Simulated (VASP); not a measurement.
# Si18CN24 (a cell with a defect) in VASP: single point with PBE

Aim: the single point of Si18CN24 (a cell with a defect) with PBE.

Everything below comes from runs of VASP 6.6.1. Logs are shortened: lines on timing, memory, paths and dates and some standing lists are left out, and cuts for length are marked.

### 1 The cell of the first run

The cell holds a defect, 43 atoms: a = 7.663 Å, b = 7.663 Å, c = 8.778 Å, α = 90.00°, β = 90.00°, γ = 120.00°.

### 2 Single point, PBE

File INCAR:

```
SYSTEM = Si18CN24
PREC = Accurate
ENCUT = 520
EDIFF = 1E-7
ISMEAR = -1
SIGMA = 0.01
LREAL = Auto
LASPH = .True.
NELM = 80
ALGO = Normal
ISIF = 2
LWAVE = .False.
LCHARG = .False.
GGA = PE
NBANDS = 125
```

File KPOINTS:

```
Automatic mesh
0
Gamma
  2 2 2
  0.5 0.5 0.5
```

File POSCAR:

```
Si18CN24
1.0
    7.6633883300      0.0000000000      0.0000000000
   -3.8316941700      6.6366889800      0.0000000000
    0.0000000000      0.0000000000      8.7784169900
Si N C
18 24 1
Direct
    0.2314345500      0.8266174500      0.2472404600
    0.4029897700      0.2324532200      0.0824303100
    0.8199455300      0.5898503600      0.0866648700
    0.1715183500      0.4059847400      0.2494730400
    0.5928900400      0.7696774200      0.2504157800
    0.7643230000      0.1737494700      0.0830535900
    0.2394209000      0.8270759600      0.5706361700
    0.4074064200      0.2362672700      0.4146991600
    0.8235942000      0.5950567800      0.4136159200
    0.1733077700      0.4056609200      0.5825293700
    0.5944901500      0.7708103700      0.5849229400
    0.7652427300      0.1745136000      0.4168700800
    0.2245933100      0.8203501100      0.9220536600
    0.4165295800      0.2512013800      0.7474018000
    0.8454349400      0.6324130300      0.7551998300
    0.1711133200      0.4065033900      0.9162791900
    0.5893482100      0.7689582400      0.9171481700
    0.7676787900      0.1824546600      0.7496513800
    0.3316261900      0.6669151300      0.2493783900
    0.6613499200      0.3309146300      0.0860503700
    0.9685688500      0.6711660700      0.2498241100
    0.2982774600      0.9720760400      0.0824880600
    0.6680314800      0.7010654100      0.0835501300
    0.3281361500      0.3015581500      0.2488940100
    0.0274536100      0.3279460100      0.0831233200
    0.6985239500      0.0303346300      0.2499962000
    0.3345368900      0.6681572800      0.5808002600
    0.6669577200      0.3360024000      0.4151161300
    0.9756399100      0.6628997400      0.5771619600
    0.3067124700      0.9753404900      0.4103476800
    0.6725596600      0.7049769400      0.4176095400
    0.3381875300      0.3111874900      0.5798273100
    0.0284903700      0.3301264900      0.4167199300
    0.6902900000      0.0317879000      0.5847527600
    0.3303095300      0.6679711500      0.9174141800
    0.6729516000      0.3456553000      0.7502482700
    0.9681243700      0.6568848100      0.9283516500
    0.2610151300      0.9623569900      0.7455938700
    0.6455344200      0.6835534400      0.7521212600
    0.3267008700      0.2999633800      0.9159127200
    0.0308743300      0.3325421800      0.7489757300
    0.6947056800      0.0312652600      0.9148993300
    0.0366911600     -0.0939604200      0.6864567700
```

Potentials or basis: VASP PAW PBE potentials, release 64 (Si, N, C).

Started as:

```sh
cat potpaw_PBE.64/Si/POTCAR potpaw_PBE.64/N/POTCAR potpaw_PBE.64/C/POTCAR > POTCAR
mpirun -np 1 vasp_std > vasp.out
```

OUTCAR:

```text
SYSTEM = Si18CN24
   PREC = Accurate
   ENCUT = 520
   EDIFF = 1E-7
   ISMEAR = -1
   LREAL = Auto
   LASPH = .True.
   NELM = 80
   ISIF = 2
   GGA = PE

 ion  position               nearest neighbor table
   1  0.231  0.827  0.247-  30 1.74  22 1.74  19 1.74  21 1.75   7 2.84  13 2.86   5 3.01   4 3.02
                             2 3.07   3 3.08   9 3.08   8 3.10
   2  0.403  0.232  0.082-  20 1.73  22 1.74  24 1.75  40 1.75   8 2.92  14 2.94   3 2.99   6 3.02
                             1 3.07   4 3.07  16 3.07  13 3.08
   3  0.820  0.590  0.087-  37 1.70  20 1.73  21 1.74  23 1.75   9 2.87  15 2.92   2 2.99   6 3.00
                            13 3.06   5 3.06   1 3.08  17 3.11
   4  0.172  0.406  0.249-  24 1.74  25 1.75  19 1.75  33 1.75  10 2.92  16 2.92   1 3.02   5 3.03
                             8 3.07   2 3.07  12 3.08   6 3.08
   5  0.593  0.770  0.250-  26 1.74  19 1.75  23 1.75  31 1.75  17 2.93  11 2.94   1 3.01   4 3.03
                             9 3.06   3 3.06   6 3.07  12 3.07
   6  0.764  0.174  0.083-  20 1.74  26 1.75  42 1.75  25 1.75  18 2.93  12 2.93   3 3.00   2 3.02
                            17 3.06   5 3.07  16 3.08   4 3.08
   7  0.239  0.827  0.571-  27 1.71  30 1.72  29 1.77  38 1.81  43 2.18   1 2.84  11 2.96  10 3.01
                             8 3.05  15 3.08  13 3.09   9 3.09
   8  0.407  0.236  0.415-  32 1.74  28 1.74  24 1.74  30 1.75   2 2.92  14 2.92   9 2.99  12 3.01
                             7 3.05  10 3.07   4 3.07   1 3.10
   9  0.824  0.595  0.414-  21 1.73  28 1.73  31 1.74  29 1.76   3 2.87   8 2.99  15 3.01  12 3.02
[... 23 lines left out ...]
  23  0.668  0.701  0.084-   5 1.75   3 1.75  17 1.76
  24  0.328  0.302  0.249-   4 1.74   8 1.74   2 1.75
[... 11 lines left out ...]
  36  0.673  0.346  0.750-  14 1.72  18 1.73  15 1.92
  37  0.968  0.657  0.928-   3 1.70  13 1.72  15 1.75
  38  0.261  0.962  0.746-  43 1.63   7 1.81  13 1.83  14 1.92
  39  0.646  0.684  0.752-  17 1.73  11 1.74  15 1.76
  40  0.327  0.300  0.916-   2 1.75  14 1.75  16 1.75
  41  0.031  0.333  0.749-  16 1.74  10 1.74  18 1.75
  42  0.695  0.031  0.915-  17 1.75   6 1.75  18 1.76
  43  0.037  0.906  0.686-  38 1.63  15 1.96   7 2.18

  LATTYP: Found a hexagonal cell.
 ALAT       =     7.6633883300
 C/A-ratio  =     1.1455007383

  Lattice vectors:

 A1 = (   7.6633883300,   0.0000000000,   0.0000000000)
 A2 = (  -3.8316941700,   6.6366889800,   0.0000000000)
 A3 = (   0.0000000000,   0.0000000000,   8.7784169900)

Analysis of symmetry for initial positions (statically):
=====================================================================
 Subroutine PRICEL returns:
 Original cell was already a primitive cell.

 Routine SETGRP: Setting up the symmetry group for a
 hexagonal supercell.

 Subroutine GETGRP returns: Found  1 space group operations
[... 196 lines left out ...]
   PSTRESS=    0.0 pullay stress
   NELECT =     196.0000    total number of electrons
   NUPDOWN=      -1.0000    fix difference up-down
   EMIN   =  10.00;   EMAX   =-10.00  energy-range for DOS
   EFERMI =   0.00;   METHOD = LEGACY
   ISMEAR =    -1;   SIGMA  =   0.01  broadening in eV -4-tet -1-fermi 0-gaus
   EFERMI_NEDOS =   21; number of points for ismear=-14 and -15
   IALGO  =     38    algorithm
   IMIX   =      4    mixing-type and parameters
     AMIX     =   0.40;   BMIX     =  1.00
     AMIX_MAG =   1.60;   BMIX_MAG =  1.00
  volume/ion in A,a.u.               =      10.38        70.07
  Fermi-wavevector in a.u.,A,eV,Ry     =   1.244221  2.351236 21.062970  1.548085
  Thomas-Fermi vector in A             =   2.378497
   LORBIT       =      0    0 simple, 1 ext, 2 COOP (PROOUT), +10 PAW based schemes
   GGA     = PE    functional components
   LHFCALC =     F    Hartree Fock is set to
   AEXX    =    0.0000 exact exchange contribution
   IVDW    =     0    specifies the selected vdW correction
   LEPSILON=     F    determine dielectric tensor
   LRPA    =     F    only Hartree local field effects (RPA)
 non-spin polarized calculation
  energy-cutoff  :      520.00
  volume of cell :      446.47
 maximum number of plane-waves:     12026
 NGX is ok and might be reduce to    60
   NGX = 29   NGY = 29   NGZ = 33

 number of electron     196.0000003 magnetization

 Free energy of the ion-electron system (eV)
  ---------------------------------------------------
  ext. energy  EPLUGINS =         0.00000000
  ---------------------------------------------------
  free energy    TOTEN  =      -345.57137762 eV

  energy without entropy =     -345.57137762  energy(sigma->0) =     -345.57137762

 E-fermi :   8.2492     XC(G=0): -10.8538

 val. band max:        7.9509957337   @ k =  -0.2500   0.2500   0.2500
 cond. band min:      10.0540018246   @ k =  -0.2500   0.2500   0.2500
 fundamental gap:      2.1030060910
 Fermi energy:         8.2492150573

 k-point     1 :       0.2500    0.2500    0.2500
  band No.  band energies     occupation
      1     -11.3515      2.00000
      2     -10.8189      2.00000
      3     -10.4150      2.00000
      4     -10.3638      2.00000
      5     -10.0954      2.00000
      6      -9.8113      2.00000
[... 1345 lines left out ...]
    109      12.2276      0.00000
    110      12.2738      0.00000
 [bands above 110 left out]

------------------------ aborting loop because EDIFF is reached ----------------------------------------

  FORCE on cell =-STRESS in cart. coord.  units (eV):
  Direction    XX          YY          ZZ          XY          YZ          ZX
  --------------------------------------------------------------------------------------
  -------------------------------------------------------------------------------------
  Total        5.9661399     -4.3804007      9.3450225     -1.7114101     -1.5437017     -1.8054281
  in kB       21.4099429    -15.7193984     33.5353179     -6.1415242     -5.5396900     -6.4789150
  external PRESSURE =      13.0752875 kB  Pullay stress =       0.0000000 kB

 VOLUME and BASIS-vectors are now :
 -----------------------------------------------------------------------------
  energy-cutoff  :      520.00
  volume of cell :      446.47
      direct lattice vectors                 reciprocal lattice vectors
     7.663388330  0.000000000  0.000000000     0.130490582  0.075338772  0.000000000
    -3.831694170  6.636688980  0.000000000     0.000000000  0.150677545  0.000000000
     0.000000000  0.000000000  8.778416990     0.000000000  0.000000000  0.113915755

 POSITION                                       TOTAL-FORCE (eV/Angst)
 -----------------------------------------------------------------------------------
     -1.39377      5.48600      2.17038        -0.145085     -0.111695      0.020702
      2.19758      1.54272      0.72361        -0.045929      0.064891      0.004157
      4.02343      3.91465      0.76078        -0.000312     -0.000454      0.015724
     -0.24120      2.69439      2.18998        -0.003242     -0.006494     -0.006389
      1.59438      5.10811      2.19825         0.047124     -0.054598      0.010556
      5.19155      1.15312      0.72908         0.130149      0.111808      0.001186
[... 35 lines left out ...]
      5.20400      0.20750      8.03137        -0.020627      0.091455     -0.003268
     -3.19049      6.01310      6.02600        -0.064201     -0.046633     -0.024147
 -----------------------------------------------------------------------------------
    total drift:                               -0.013493      0.003919     -0.008185

  FREE ENERGIE OF THE ION-ELECTRON SYSTEM (eV)
  ---------------------------------------------------
  free  energy   TOTEN  =      -345.5713776204 eV

  energy  without entropy=     -345.5713776204  energy(sigma->0) =     -345.57137762
```

OSZICAR:

```text
N       E                     dE             d eps       ncg     rms          rms(c)
DAV:   1     0.958918881756E+03    0.95892E+03   -0.98024E+04  3016   0.146E+03
DAV:   2    -0.303563832488E+03   -0.12625E+04   -0.12176E+04  3700   0.305E+02
DAV:   3    -0.391892368397E+03   -0.88329E+02   -0.87685E+02  3560   0.851E+01
[... 10 lines left out ...]
DAV:  14    -0.345571363675E+03   -0.32668E-04   -0.72056E-05  3592   0.273E-02    0.162E-02
DAV:  15    -0.345571370481E+03   -0.68064E-05   -0.10961E-05  3608   0.112E-02    0.785E-03
DAV:  16    -0.345571376520E+03   -0.60388E-05   -0.67569E-06  3344   0.740E-03    0.246E-03
DAV:  17    -0.345571377334E+03   -0.81449E-06   -0.63982E-07  3456   0.257E-03    0.171E-03
DAV:  18    -0.345571377647E+03   -0.31219E-06   -0.39489E-07  2816   0.199E-03    0.816E-04
DAV:  19    -0.345571377620E+03    0.26150E-07   -0.67522E-08  2464   0.106E-03
   1 F= -.34557138E+03 E0= -.34557138E+03  d E =-.120737E-13
```

stdout:

```text
POSCAR found type information on POSCAR SiN C
 POSCAR found :  3 types and      43 ions
 scaLAPACK will be used
 LDA part: xc-table for (Slater+PW92), standard interpolation
 POSCAR, INCAR and KPOINTS ok, starting setup
 FFT: planning ... GRIDC
 FFT: planning ... GRID_SOFT
 FFT: planning ... GRID
 WAVECAR not read
 entering main loop
```

Wall time 26 min (1 thread of AMD EPYC 7R13 (Zen 3), shared host); peak memory 0.76 GiB.

Results:

| Item | Value |
| --- | --- |
| Free energy | -345.5714 eV |
| Pressure | 1.3 GPa |
| Largest force | 0.212 eV/Å |
| Band gap on the k mesh | 2.10 eV |

Forces on the atoms (eV/Å):
```
Si  -0.145 -0.112  0.021
Si  -0.046  0.065  0.004
Si   0.000  0.000  0.016
Si  -0.003 -0.006 -0.006
Si   0.047 -0.055  0.011
Si   0.130  0.112  0.001
Si  -0.141 -0.114 -0.044
Si  -0.043  0.057 -0.023
Si   0.029  0.019  0.011
Si  -0.017  0.017  0.017
Si   0.057 -0.080  0.023
Si   0.137  0.114 -0.012
Si  -0.086 -0.120  0.046
Si  -0.070  0.061  0.008
Si  -0.050 -0.019  0.034
Si  -0.011  0.005 -0.006
Si   0.047 -0.068 -0.013
Si   0.159  0.083 -0.004
N   -0.023 -0.010  0.007
N    0.016  0.013  0.002
N    0.063  0.084  0.002
N    0.022 -0.115  0.010
N   -0.045  0.026  0.001
N    0.039 -0.025 -0.006
N   -0.080 -0.095  0.005
N   -0.020  0.097  0.008
N   -0.016 -0.018  0.002
N    0.039  0.021  0.021
N    0.143  0.141 -0.067
N    0.029 -0.075 -0.004
N   -0.045  0.030  0.007
N    0.012 -0.018  0.009
N   -0.093 -0.112 -0.005
N   -0.038  0.106  0.019
N   -0.046 -0.012  0.013
N    0.030 -0.034  0.061
N    0.100  0.110 -0.060
N    0.123 -0.054 -0.043
N   -0.080  0.052 -0.022
N    0.045 -0.024 -0.012
N   -0.083 -0.089 -0.005
N   -0.021  0.091 -0.003
C   -0.064 -0.047 -0.024
```

Stress tensor (GPa, compression positive):
```
 2.14 -0.61 -0.65
-0.61 -1.57 -0.55
-0.65 -0.55  3.35
```

Levels at points of the mesh, in eV from the valence-band top:
| k point | band 96 | band 97 | band 98 | band 99 | band 100 | band 101 |
| --- | --- | --- | --- | --- | --- | --- |
| (0.25, 0.25, 0.25) | -1.57 | -1.52 | -0.08 | 2.14 | 3.27 | 3.49 |
